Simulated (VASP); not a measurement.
Wanted: the native input for a VASP 6.6.1 run.

| Quantity | Value |
| --- | --- |
| Task | single point |
| Functional | PBEsol |
| Potentials or basis | VASP PAW PBE potentials, release 64 (K_sv, H) |
| Cutoff | 400 eV |
| k mesh | 2 × 2 × 2 |
| Occupations | fermi-dirac, width 0.1 eV |
| Spin | no spin polarisation |
| Dipole correction | no |
| Further INCAR settings | ALGO = Normal; EDIFF = 1e-06; NBANDS = 86 |

The structure of K16H (a cell with a defect) lies in POSCAR:

```
K16H
1.0
   10.4600000000      0.0000000000      0.0000000000
    0.0000000000     10.4600000000      0.0000000000
    0.0000000000      0.0000000000     10.4600000000
K H
16 1
Direct
    0.0330100382     -0.0113974187      0.0000524857
    0.4635234226     -0.0033930210      0.0001014340
   -0.0143053537      0.4961595602      0.0001649140
    0.0130672084     -0.0079783939      0.5001933078
    0.2436242830      0.2693569790      0.2559298279
    0.5126114723      0.4848227533      0.0002247610
    0.4855011472      0.0016747610      0.5001471319
    0.7538520076      0.2319523901      0.2495600382
   -0.0122717973      0.5139288719      0.5000854685
    0.2536706501      0.7457325048      0.2251542065
    0.2436767686      0.2694645315      0.7443257170
    0.5103616635      0.5049015296      0.5000417782
    0.7447914914      0.7625397706      0.2423066922
    0.7538060229      0.2320576482      0.7506806883
    0.2537193117      0.7456096558      0.7750803059
    0.7447528681      0.7624281071      0.7579306883
    0.2504306883      0.8605479924      0.0001039197
```

These files were run (other wordings do the same):

INCAR

```
PREC = Accurate ; ENCUT = 400
EDIFF = 1E-6 ; ISMEAR = -1
SIGMA = 0.1 ; LREAL = False
LASPH = True ; NELM = 120
ALGO = Normal ; ISIF = 2
LWAVE = False ; LCHARG = True
GGA = PS ; LELF = True
LVHAR = True ; NBANDS = 86
GGA_COMPAT = False
```

KPOINTS

```
Automatic mesh
0
Gamma
  2 2 2
```

Potentials or basis: VASP PAW PBE potentials, release 64 (K_sv, H).

Run with:

```bash
$ cat potpaw_PBE.64/K_sv/POTCAR potpaw_PBE.64/H/POTCAR > POTCAR
$ mpirun -np 1 vasp_std > vasp.out
```

It gave:

```
Pressure               : 0.0 GPa
Largest force          : 0.013 eV/Å
Band gap on the k mesh : zero (an odd number of electrons rules out a gap without spin polarisation)
```

Caveat: the PAW data sets were made with another functional, which shifts forces and pressure a little.

It took 6.1 min on 1 thread of AMD EPYC 9R45 96-Core Processor (Zen 5), on a shared host, peak memory 0.85 GiB.
